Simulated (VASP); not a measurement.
Set up this calculation in VASP 6.6.1, as the native input.

| Property | Result |
| --- | --- |
| Task | single point |
| Functional | LDA |
| Potentials or basis | VASP PAW LDA potentials, release 64 (Al, N) |
| Cutoff | 600 eV |
| k mesh | 9 × 9 × 6 |
| Occupations | gaussian, width 0.02 eV |
| Spin | no spin polarisation |
| Dipole correction | no |
| Further INCAR settings | ALGO = Normal; EDIFF = 1e-06; NBANDS = 16 |

The structure of AlN lies in POSCAR:

```
AlN
1.0
    3.0309045225      0.0000000000      0.0000000000
   -1.5154522612      2.6248403129      0.0000000000
    0.0000000000      0.0000000000      4.8257963773
Al N
2 2
Direct
    0.3333333333      0.6666666667     -0.0017553579
    0.6666666667      0.3333333333      0.4982446421
    0.3333333333      0.6666666667      0.3817553579
    0.6666666667      0.3333333333      0.8817553579
```

These files were run (other wordings do the same):

INCAR

```
ALGO = Normal
EDIFF = 1E-6
ENCUT = 600
GGA = CA
GGA_COMPAT = F
ISIF = 2
ISMEAR = 0
LASPH = T
LCHARG = T
LELF = T
LREAL = F
LVHAR = T
LWAVE = F
NBANDS = 16
NELM = 120
PREC = Accurate
SIGMA = 0.02
```

KPOINTS

```
k-points
0
Gamma
  9 9 6
```

Potentials or basis: VASP PAW LDA potentials, release 64 (Al, N).

Run with:

```bash
$ cat potpaw_LDA.64/Al/POTCAR potpaw_LDA.64/N/POTCAR > POTCAR
$ mpirun -np 1 vasp_std > vasp.out
```

It gave:

```
Pressure               : 15.4 GPa
Band gap on the k mesh : 4.91 eV (least direct gap 4.95 eV)
```

Caveat: the cell stands under pressure.

It took 27 s on 1 thread of Intel Xeon 8481C, with other jobs on the host, peak memory 0.15 GiB.
